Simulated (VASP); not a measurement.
# B17N16 in VASP: further runs, part 2 of 2

VASP 6.6.1. Earlier steps stand in the parts before.

### Step 3. Single point, PBEsol, collinear spin

File INCAR:

```
SYSTEM = B17N16
  PREC = Accurate
  ENCUT = 520
  EDIFF = 1E-6
  ISMEAR = -1
  SIGMA = 0.05
  LREAL = Auto
  LASPH = .True.
  NELM = 150
  ALGO = Normal
  ISIF = 2
  LWAVE = .False.
  LCHARG = .True.
  ISPIN = 2
  MAGMOM = 0 0 0 0 0 0 0 0 0.06 0 0 0 0 0 0 0 0.18 0 0 0 0 0 0 0 0 0 0 0 0 0 0 0 0
  LORBIT = 11
  GGA = PS
  LELF = .True.
  LVHAR = .True.
  NBANDS = 92
```

File KPOINTS:

```
Automatic mesh
0
Gamma
  1 1 1
  0 0 0
```

File POSCAR:

```
B17N16
1.0
   10.0400000000      0.0000000000      0.0000000000
   -5.0200000000      8.6948950000      0.0000000000
    0.0000000000      0.0000000000     11.0000000000
B N
17 16
Direct
   -0.0001781483      0.0026628269      0.0870688182
    0.0005071848      0.2529797082      0.0843257273
    0.0001988363      0.5028861188      0.0860110909
   -0.0007967257      0.7522726841      0.0889206364
    0.2470745943      0.0015023758      0.0954541818
    0.2499904849      0.2528002926      0.0894727273
    0.2502708996      0.5028073369      0.0866576364
    0.2499246617      0.7519927498      0.0894795455
    0.5048472488      0.0014168084      0.1107425455
    0.5008589363      0.2544005419      0.0972827273
    0.5002991260      0.5028510408      0.0895653636
    0.5001196689      0.7519375450      0.0897550000
    0.7512935345      0.0033366705      0.0868093636
    0.7512230608      0.2526821773      0.0885713636
    0.7500164702      0.5027427013      0.0905023636
    0.7499211201      0.7528364632      0.0895765455
    0.4244358218      1.0035196515      0.2600271818
    0.1663637235      0.0860925865      0.0896928182
    0.1671756315      0.3362448885      0.0862173636
    0.1666254042      0.5858814856      0.0860892727
    0.1659206555      0.8355464902      0.0905984545
    0.4150314536      0.0853186841      0.1056477273
    0.4168843501      0.3358918078      0.0915805455
    0.4168910991      0.5855708436      0.0879403636
    0.4158866260      0.8338995468      0.0905152727
    0.6701923964      0.0875190557      0.0885749091
    0.6665524386      0.3356206142      0.0938940909
    0.6667614827      0.5859636028      0.0901400909
    0.6668902594      0.8361201602      0.0902728182
    0.9176681275      0.0863992032      0.0841197273
    0.9175301934      0.3366988331      0.0842399091
    0.9163572615      0.5858507780      0.0880729091
    0.9165151135      0.8359640916      0.0885450000
```

Potentials or basis: VASP PAW PBE potentials, release 64 (B, N).

Started as:

```sh
cat potpaw_PBE.64/B/POTCAR potpaw_PBE.64/N/POTCAR > POTCAR
mpirun -np 1 vasp_gam > vasp.out
```

OUTCAR:

```text
SYSTEM = B17N16
   PREC = Accurate
   ENCUT = 520
   EDIFF = 1E-6
   ISMEAR = -1
   LREAL = Auto
   LASPH = .True.
   NELM = 150
   ISIF = 2
   ISPIN = 2
   LORBIT = 11
   GGA = PS

 ion  position               nearest neighbor table
   1  1.000  0.003  0.087-  30 1.44  18 1.45  33 1.45
   2  0.001  0.253  0.084-  30 1.45  19 1.45  31 1.45
   3  0.000  0.503  0.086-  31 1.45  20 1.45  32 1.45
   4  0.999  0.752  0.089-  33 1.45  32 1.45  21 1.45
   5  0.247  0.002  0.095-  18 1.44  21 1.44  22 1.46
   6  0.250  0.253  0.089-  19 1.45  18 1.45  23 1.45
   7  0.250  0.503  0.087-  19 1.45  24 1.45  20 1.45
   8  0.250  0.752  0.089-  25 1.44  20 1.44  21 1.46
   9  0.505  0.001  0.111-  26 1.46  25 1.47  22 1.51  17 1.83
[... 459 lines left out ...]
      2.47309      0.01306      1.05000        -0.007222     -0.012036      0.012093
      1.24085      2.19807      0.98420         0.006075     -0.006887      0.006346
[... 25 lines left out ...]
      6.25926      5.09391      0.96880         0.007993     -0.005949      0.004380
      5.00527      7.26862      0.97400         0.009259     -0.007510     -0.000670
 -----------------------------------------------------------------------------------
    total drift:                                0.012531      0.000819     -0.003765

  FREE ENERGIE OF THE ION-ELECTRON SYSTEM (eV)
  ---------------------------------------------------
  free  energy   TOTEN  =      -293.2441768213 eV

  energy  without entropy=     -293.2441384913  energy(sigma->0) =     -293.24415766

 total charge

# of ion       s       p       d       tot
------------------------------------------
    1        0.738   1.429   0.000   2.167
    2        0.736   1.422   0.000   2.158
    3        0.737   1.427   0.000   2.165
    4        0.737   1.426   0.000   2.163
    5        0.735   1.421   0.000   2.157
    6        0.736   1.421   0.000   2.157
[... 25 lines left out ...]
   32        1.217   2.785   0.000   4.002
   33        1.217   2.785   0.000   4.002
--------------------------------------------------
tot         32.139  67.877   0.000 100.016

 magnetization (x)

# of ion       s       p       d       tot
------------------------------------------
    1        0.000   0.001   0.000   0.001
    2       -0.000  -0.000   0.000  -0.000
    3        0.000   0.002   0.000   0.002
    4       -0.000  -0.000   0.000  -0.000
    5        0.001   0.003   0.000   0.003
    6       -0.000  -0.000   0.000  -0.000
[... 25 lines left out ...]
   32        0.000   0.002   0.000   0.002
   33        0.000   0.005   0.000   0.005
--------------------------------------------------
tot          0.031   0.518   0.000   0.550
```

stdout:

```text
POSCAR found type information on POSCAR B N
 POSCAR found :  2 types and      33 ions
 scaLAPACK will be used
 -----------------------------------------------------------------------------
|                                                                             |
|                                                                             |
|     You enforced a specific xc type in the INCAR file but a different       |
|     I HOPE YOU KNOW WHAT YOU ARE DOING!                                     |
|                                                                             |
 -----------------------------------------------------------------------------

 LDA part: xc-table for (Slater+PW92), standard interpolation
 POSCAR, INCAR and KPOINTS ok, starting setup
 FFT: planning ... GRIDC
 FFT: planning ... GRID_SOFT
 FFT: planning ... GRID
 WAVECAR not read
 entering main loop
```

Run time: 7.4 min. Hardware: 1 thread of AMD EPYC 9R45 (Zen 5), shared host; peak memory 1.3 GiB.

Results:

```yaml
Free_energy: -293.2442 eV
Largest_force: 0.431 eV/Å
Band_gap_on_the_k_mesh: 1.03 eV
Net_moment: 1.00 μB per cell
Site_moments: B +0.00, -0.00, +0.10, +0.01, +0.30 (each value once); N +0.00, -0.00, +0.03, +0.01 (each value once) μB
Valence_electrons_inside_the_program's_atomic_spheres: B 2.17, 2.16, 2.15, 1.48 (each value once); N 4.01, 4.00, 3.95, 3.99 (each value once)
```

Forces in eV/Å, atoms in the order of the input:
```
B    0.003 -0.009 -0.003
B    0.005 -0.010  0.006
B    0.004 -0.010  0.000
B    0.005 -0.012  0.005
B   -0.007 -0.012  0.012
B    0.006 -0.007  0.006
B    0.007 -0.010 -0.007
B    0.020 -0.008 -0.037
B    0.031 -0.045  0.031
B    0.007 -0.002  0.018
B    0.008 -0.011  0.002
B    0.008 -0.013 -0.041
B    0.006 -0.012  0.001
B    0.003 -0.011  0.018
B    0.005 -0.008  0.006
B    0.007 -0.011  0.000
B   -0.221  0.363 -0.070
N    0.002 -0.010  0.000
N    0.003 -0.009  0.009
N    0.007 -0.008 -0.017
N    0.014 -0.008  0.011
N    0.002 -0.014  0.080
N    0.003 -0.012  0.004
N    0.006 -0.012 -0.008
N    0.016 -0.021 -0.082
N    0.002 -0.017  0.030
N    0.007 -0.012  0.013
N    0.006 -0.007  0.004
N    0.007 -0.010 -0.009
N    0.005 -0.009  0.003
N    0.005 -0.010  0.010
N    0.008 -0.006  0.004
N    0.009 -0.008 -0.001
```

Levels at points of the mesh, in eV from the valence-band top:
Spin up:
```
           k point  band 64  band 65  band 66  band 67  band 68  band 69
(0.00, 0.00, 0.00)    -2.82    -2.06     0.00     1.20     2.61     2.94
```
Spin down:
```
           k point  band 63  band 64  band 65  band 66  band 67  band 68
(0.00, 0.00, 0.00)    -2.85    -2.77    -1.65     1.03     1.46     2.67
```

Caveat: the k points lie up to 0.72 Å⁻¹ apart; the PAW data sets were made with another functional, which shifts forces and pressure a little.
